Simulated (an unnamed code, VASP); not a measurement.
## TiC: VASP beside the unnamed code

Contents of INCAR:

```
ALGO = Normal
EDIFF = 1E-6
EDIFFG = -0.005
ENCUT = 600
GGA = PE
IBRION = 2
ISIF = 3
ISMEAR = -1
LASPH = True
LCHARG = False
LREAL = False
LWAVE = False
NELM = 80
NSW = 60
PREC = Accurate
SIGMA = 0.05
```

File KPOINTS:

```
k-points
0
Gamma
  10 10 6
```

POSCAR

```
TiC
1.0
    3.4670299331      0.0000000000      0.0000000000
   -1.7335149665      3.0025359977      0.0000000000
    0.0000000000      0.0000000000      5.3738963963
Ti C
2 2
Direct
    0.0000000000      0.0000000000      0.0000000000
    0.0000000000      0.0000000000      0.5000000000
    0.3333333333      0.6666666667      0.2500000000
    0.6666666667      0.3333333333      0.7500000000
```

Input for the unnamed code:

```yaml
crystal:
  lattice:
    - [3.4670299331, 0.0, 0.0]
    - [-1.7335149665, 3.0025359977, 0.0]
    - [0.0, 0.0, 5.3738963963]
  atoms:
    - { symbol: Ti, position: [0.0, 0.0, 0.0] }
    - { symbol: Ti, position: [0.0, 0.0, 0.5] }
    - { symbol: C, position: [0.3333333333, 0.6666666667, 0.25] }
    - { symbol: C, position: [0.6666666667, 0.3333333333, 0.75] }
kpoints:
  mp_grid: { grid: [10, 10, 6] }
scf:
  occupations: { method: fermi_dirac, width: 0.05 }
hamiltonian:
  xc: pbe
  pseudopotentials: { kind: paw }
output:
  forces: true
  stress: true
  write_density: true
  write_potential: true
  elf: true
  volumetric_format: npy
relax:
  f_tol: 0.005
  max_steps: 40
  cell: {}
```

Alike in both runs: task relaxation of cell and atoms; functional PBE; k mesh 10 × 10 × 6; occupations fermi-dirac, width 0.05 eV; no spin polarisation.

|  | VASP | unnamed code |
| --- | --- | --- |
| version | VASP 6.6.1 | unnamed code |
| potentials or method | VASP PAW PBE potentials, release 64 (Ti_sv, C) | PAW with the unnamed code's default frozen-core files, scalar-relativistic |
| plane-wave cutoff (eV) | 600 | 420 |
| valence electrons in the cell | 32 | 32 |

```csv
,VASP,unnamed code,unnamed code less VASP
relaxed volume (Å³/atom),10.78,10.78,-0.001
relaxed length of the cell vector where the two differ most in proportion (Å),3.042,3.042,-0.0001
```

Noted on VASP's run: the volume moved by over 15 %.

Run times:

- unnamed code: 26 s of wall time on 1 thread of an Intel Xeon Platinum 8488C (Sapphire Rapids), started by `dft run input.yaml --threads 1 --pin off --max-ram 3072MiB --backend cpu --events-out ev --progress --plain --runs-dir out`.

Each run was timed once on a shared host, so it is rough. The unnamed code's time covers its whole relaxation, of 10 steps. The unnamed code was a development build.
